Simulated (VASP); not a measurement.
Set up this calculation in VASP 6.6.1, as the native input.

* Task: single point
* Functional: PBE exchange alone
* Potentials or basis: VASP PAW PBE potentials, release 64 (Cd, O)
* Cutoff: 600 eV
* k mesh: 10 × 10 × 10
* Occupations: fermi-dirac, width 0.05 eV
* Spin: no spin polarisation
* Dipole correction: no
* Further INCAR settings: ALGO = Normal; EDIFF = 1e-06; NBANDS = 16

The structure of CdO lies in POSCAR:

```
CdO
1.0
    0.0000000000      2.3495000000      2.3495000000
    2.3495000000      0.0000000000      2.3495000000
    2.3495000000      2.3495000000      0.0000000000
Cd O
1 1
Direct
    0.0000000000      0.0000000000      0.0000000000
    0.5000000000      0.5000000000      0.5000000000
```

These files were run (other wordings do the same):

INCAR

```
SYSTEM = CdO
  PREC = Accurate
  ENCUT = 600
  EDIFF = 1E-6
  ISMEAR = -1
  SIGMA = 0.05
  LREAL = .False.
  LASPH = .True.
  NELM = 120
  ALGO = Normal
  ISIF = 2
  LWAVE = .False.
  LCHARG = .True.
  GGA = PE
  ALDAC = 0.0
  AGGAC = 0.0
  LELF = .True.
  LVHAR = .True.
  NBANDS = 16
  GGA_COMPAT = .False.
```

KPOINTS

```
Automatic mesh
0
Gamma
  10 10 10
  0 0 0
```

Potentials or basis: VASP PAW PBE potentials, release 64 (Cd, O).

The run is started by

```console
$ cat potpaw_PBE.64/Cd/POTCAR potpaw_PBE.64/O/POTCAR > POTCAR
$ mpirun -np 1 vasp_std > vasp.out
```

It gave:

The pressure is 25.3 GPa. The band gap on the k mesh is zero (bands 9 and 10 overlap by 0.29 eV).

Caveat: the cell stands under pressure; semilocal functionals underestimate gaps, so a narrow gap can read as zero.

Run time: 20 s on 1 thread of AMD EPYC 9R14 (Zen 4), with other jobs on the host, peak memory 0.14 GiB.
